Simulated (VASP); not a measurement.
Wanted: the native input for a VASP 6.6.1 run.

```
Task                   : relaxation of cell and atoms
Functional             : PBE
Potentials or basis    : VASP PAW PBE potentials, release 64 (Mg, S)
Cutoff                 : 600 eV
k mesh                 : 12 × 12 × 7
Occupations            : fermi-dirac, width 0.05 eV
Spin                   : no spin polarisation
Dipole correction      : no
Further INCAR settings : ALGO = Normal; EDIFF = 1e-06; IBRION = 2; EDIFFG = -0.005; NSW = 100; ISIF = 3
```

The structure of MgS (wurtzite type) lies in POSCAR:

```
MgS
1.0
    3.9963472335      0.0000000000      0.0000000000
   -1.9981736168      3.4609382266      0.0000000000
    0.0000000000      0.0000000000      6.5140459906
Mg S
2 2
Direct
    0.3333333333      0.6666666667      0.0000000000
    0.6666666667      0.3333333333      0.5000000000
    0.3333333333      0.6666666667      0.3760000000
    0.6666666667      0.3333333333      0.8760000000
```

The input as run:

INCAR

```
SYSTEM = MgS
PREC = Accurate ; ENCUT = 600
EDIFF = 1E-6 ; ISMEAR = -1
SIGMA = 0.05 ; LREAL = .False.
LASPH = .True. ; NELM = 80
ALGO = Normal ; ISIF = 3
LWAVE = .False. ; LCHARG = .False.
GGA = PE ; IBRION = 2
NSW = 100 ; EDIFFG = -0.005
```

KPOINTS

```
Automatic mesh
0
Gamma
  12 12 7
  0 0 0
```

Potentials or basis: VASP PAW PBE potentials, release 64 (Mg, S).

Run with:

```sh
$ cat potpaw_PBE.64/Mg/POTCAR potpaw_PBE.64/S/POTCAR > POTCAR
$ mpirun -np 1 vasp_std > vasp.out
```

Results of the run:

```yaml
Relaxed_volume: 23.05 Å³/atom
Relaxed_cell: a = 4.050 Å, b = 4.050 Å, c = 6.489 Å, α = 90.00°, β = 90.00°, γ = 120.00°
Space_group_after_relaxing_to_0.1_Å: P6_3mc (No. 186)
Energy_gained_by_relaxing: 3.0 meV/atom
Ionic_steps: 12
Pressure_after_relaxing: 0.0 GPa
Band_gap_on_the_k_mesh: 3.39 eV
```

Wall time 3.5 min on 1 thread of Intel(R) Xeon(R) 6975P-C (Granite Rapids) (shared host), peak memory 0.3 GiB.
